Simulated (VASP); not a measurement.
Wanted: the native input for a VASP 6.6.1 run.

| Item | Value |
| --- | --- |
| Task | single point |
| Functional | r2SCAN |
| Potentials or basis | VASP PAW PBE potentials, release 64 (Be, Li_sv) |
| Cutoff | 520 eV |
| k mesh | 5 × 5 × 3 |
| Occupations | gaussian, width 0.1 eV |
| Spin | no spin polarisation |
| Dipole correction | no |
| Further INCAR settings | LREAL = Auto; ALGO = Normal; EDIFF = 1e-07; NBANDS = 32 |

LiBe16 (a cell with a defect):

```
CELL_PARAMETERS angstrom
-2.29000 -3.96640 0.00000
3.43500 -1.98320 0.00000
0.00000 0.00000 7.17686
ATOMIC_POSITIONS crystal
Be 0.75626 0.43492 0.99613
Be 0.50694 0.29579 0.24288
Be 0.75554 0.43431 0.48946
Be 0.47854 0.49077 0.74044
Be 0.51402 0.93907 0.99637
Be 0.26024 0.80617 0.24275
Be 0.51255 0.93892 0.49137
Be 0.28285 0.88624 0.74399
Be 0.24574 0.48386 0.99601
Be 0.01072 0.30019 0.24229
Be 0.24358 0.48617 0.48731
Be 0.07565 0.28949 0.74190
Be 0.00912 0.98027 0.99641
Be 0.76537 0.79153 0.24330
Be 0.00945 0.98120 0.48915
Be 0.69347 0.10752 0.74435
Li 0.87721 0.69902 0.74254
```

These files were run (other wordings do the same):

POSCAR

```
LiBe16
1.0
   -2.2900000000     -3.9663960000      0.0000000000
    3.4350000000     -1.9831980000      0.0000000000
    0.0000000000      0.0000000000      7.1768600000
Be Li
16 1
Direct
    0.7562579139      0.4349160474     -0.0038700769
    0.5069380275      0.2957869237      0.2428839353
    0.7555362572      0.4343051030      0.4894572278
    0.4785425553      0.4907733484      0.7404410843
    0.5140157999     -0.0609274580     -0.0036251230
    0.2602430700      0.8061675779      0.2427461313
    0.5125524996     -0.0610817397      0.4913686487
    0.2828478645      0.8862394788      0.7439859493
    0.2457393807      0.4838565304     -0.0039875377
    0.0107218368      0.3001883570      0.2422896643
    0.2435829717      0.4861665226      0.4873100492
    0.0756537141      0.2894937424      0.7418961774
    0.0091179901     -0.0197259979     -0.0035934935
    0.7653728435      0.7915332785      0.2433030601
    0.0094532029     -0.0188035416      0.4891492937
    0.6934678271      1.1075217828      0.7443524048
   -0.1227864119      0.6990172101      0.7425392163
```

INCAR.step1

```
PREC = Accurate
ENCUT = 520
ISMEAR = 0
SIGMA = 0.1
LREAL = Auto
LASPH = True
NELM = 80
NBANDS = 32
GGA = PE
ALGO = Normal
EDIFF = 1E-4
LWAVE = True
LCHARG = False
```

INCAR.step2

```
PREC = Accurate
ENCUT = 520
EDIFF = 1E-7
ISMEAR = 0
SIGMA = 0.1
LREAL = Auto
LASPH = True
NELM = 80
ALGO = Normal
ISIF = 2
LWAVE = False
LCHARG = False
METAGGA = R2SCAN
LMIXTAU = True
NBANDS = 32
ISTART = 1
```

KPOINTS

```
Automatic mesh
0
Gamma
  5 5 3
```

Potentials or basis: VASP PAW PBE potentials, release 64 (Be, Li_sv).

Command:

```bash
$ cat potpaw_PBE.64/Be/POTCAR potpaw_PBE.64/Li_sv/POTCAR > POTCAR
$ cp INCAR.step1 INCAR
$ mpirun -np 1 vasp_std > vasp.out
$ cp INCAR.step2 INCAR
$ mpirun -np 1 vasp_std > vasp.out
```

Results of the run:

```
Largest force          : 0.062 eV/Å
Band gap on the k mesh : zero (an odd number of electrons rules out a gap without spin polarisation)
```

Caveat: the PAW data sets were made with another functional, which shifts forces and pressure a little.

Wall time 17 min on 1 thread of Intel(R) Xeon(R) Platinum 8488C (Sapphire Rapids) (shared host), peak memory 0.3 GiB.
